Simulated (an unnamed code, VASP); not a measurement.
**One calculation of Hf3SnS4, two programs**

```
CELL_PARAMETERS angstrom
3.60914 0.00000 0.00000
-1.80457 3.12561 0.00000
0.00000 0.00000 16.82587
ATOMIC_POSITIONS crystal
Hf 0.00000 0.00000 0.27057
Hf 0.33333 0.66667 0.03512
Hf 0.33333 0.66667 0.50344
Sn 0.00000 0.00000 0.74664
S 0.00000 0.00000 0.95857
S 0.00000 0.00000 0.41645
S 0.33333 0.66667 0.64615
S 0.33333 0.66667 0.18306
```

Change from the starting cell: species swapped into the Zn3CdO4 type (P3m1, No. 156).

Alike in both runs: functional PBE; k mesh 3 × 3 × 1; occupations gaussian, width 0.15 eV; no spin polarisation.

The unnamed code relaxed the structure, and its values are those at the end. VASP's run is a single point on that final structure, the one shown.

```csv
,VASP,unnamed code
version,VASP 6.6.1,unnamed code
potentials or method,"VASP PAW PBE potentials, release 64 (Hf_pv, Sn_d, S)","scalar-relativistic, plane waves, PAW"
plane-wave cutoff (eV),500,420
valence electrons in the cell,68,116
```

The unnamed code gave:

- gap on the k mesh at the Fermi level (eV): none
- pressure (GPa): 0.0
- rms of the force components (eV/Å): 0.017

Q: Which values does VASP return?

A: gap on the k mesh at the Fermi level (eV): none; pressure (GPa): -0.3; rms of the force components (eV/Å): 0.030.

A gap of «none» marks a metal or a gap that the smearing closes. VASP's potentials hold 68 valence electrons a cell and the unnamed code's 116, so a difference there can come from the potentials and not from the codes.

The k mesh is coarse, so the values compare programs but aren't converged. Spin-orbit coupling is off throughout.

Cost of the runs:

- unnamed code: 73 s of wall time on 1 thread of an Intel Xeon at 2.7 GHz, started by `dft run input.yaml --threads 1 --pin off --max-ram 2560MiB --backend cpu --events-out ev --progress --plain --runs-dir out`.

Each time is that of a single run on a host shared with other jobs, which can slow it. The unnamed code's time covers its whole relaxation, of 14 steps. The unnamed code was a development build.
